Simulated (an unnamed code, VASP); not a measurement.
## Two plane-wave programs on KRb2

```xyz
3
Lattice="3.3425 0.0000 0.0000 -1.6713 2.8947 0.0000 0.0000 0.0000 16.7817" Properties=species:S:1:pos:R:3 pbc="T T T"
K     0.0000    0.0000    0.0000
Rb    0.0000    1.9298    1.6746
Rb    0.0000    1.9298   15.1071
```

Change from the starting cell: species swapped into the WSe2 type (P-6m2, No. 187).

Alike in both runs: task single point; functional PBE; k mesh 6 × 6 × 1; occupations gaussian, width 0.1 eV; no spin polarisation.

|  | VASP | unnamed code |
| --- | --- | --- |
| version | VASP 6.6.1 | unnamed code |
| potentials or method | VASP PAW PBE potentials, release 64 (K_sv, Rb_sv) | scalar-relativistic, plane waves, PAW |
| plane-wave cutoff (eV) | 520 | 420 |
| valence electrons in the cell | 27 | 27 |

The unnamed code gave:

```
gap on the k mesh at the Fermi level (eV) : none
rms of the force components (eV/Å)        : 2.041
```

**Question.** What did VASP give for the same quantities?

**Answer.** gap on the k mesh at the Fermi level (eV): none; rms of the force components (eV/Å): 2.138.

Atom by atom the forces differ by 0.096 eV/Å (rms over components). A gap of «none» marks a metal or a gap that the smearing closes. The functional is the same, so the differences come from potentials, cutoffs and numerics.

The k mesh is coarse, so the values compare programs but aren't converged.

Cost of the runs:

|  | VASP | unnamed code |
| --- | --- | --- |
| wall time | not given | 3.8 s |
| run on | 1 core | 1 thread |
| processor | Intel Xeon 6975P-C (Granite Rapids) | Intel Xeon Platinum 8175M (Skylake/Cascade Lake) |
| launch command | `mpirun -np 1 vasp_std > vasp.out` | `dft run input.yaml --threads 1 --pin off --max-ram 2560MiB --backend cpu --events-out ev --progress --plain --runs-dir out` |

Each time is that of a single run on a host shared with other jobs, which can slow it. A time includes anything else that the run computed. The unnamed code was a development build. These times show the scale of the cost.
